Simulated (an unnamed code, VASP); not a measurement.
# One calculation of Si2P, two programs

```
Si P
1.0
     3.44384    0.00000    0.00000
     0.00000    3.44384    0.00000
     0.00000    0.00000    8.33174
Si P
4 2
Direct
  0.00000 0.00000 0.00000
  0.50000 0.50000 0.00000
  0.00000 0.50000 0.35234
  0.50000 0.00000 0.64766
  0.00000 0.50000 0.63969
  0.50000 0.00000 0.36031
```

Change from the starting cell: species swapped into the Fe2As type (P4/nmm, No. 129).

Alike in both runs: functional PBE; k mesh 12 × 12 × 6; occupations gaussian, width 0.1 eV; no spin polarisation.

The unnamed code relaxed the structure, and its values are those at the end. VASP's run is a single point on that final structure, the one shown.

|  | VASP | unnamed code |
| --- | --- | --- |
| version | VASP 6.6.1 | unnamed code |
| potentials or method | VASP PAW PBE potentials, release 64 (Si, P) | scalar-relativistic, plane waves, PAW |
| plane-wave cutoff (eV) | 520 | 420 |
| valence electrons in the cell | 26 | 26 |

VASP gave:

```
gap on the k mesh at the Fermi level (eV) : none
pressure (GPa)                            : -0.1
rms of the force components (eV/Å)        : 0.003
```

Task: What did the unnamed code give for the same quantities?

Result: gap on the k mesh at the Fermi level (eV): none; pressure (GPa): 0.0; rms of the force components (eV/Å): 0.000.

A gap of «none» marks a metal or a gap that the smearing closes. With one functional, cell and mesh, what is left measures potentials, basis and numerics.

Time and hardware:

- unnamed code: 122 s of wall time on 1 thread of an AMD EPYC 7R43 (Zen 3), started by `dft run input.yaml --threads 1 --pin off --max-ram 2560MiB --backend cpu --events-out ev --progress --plain --runs-dir out`.

Each time is that of a single run on a host shared with other jobs, which can slow it. The unnamed code's time covers its whole relaxation, of 7 steps. The unnamed code was a development build. These times show the scale of the cost.
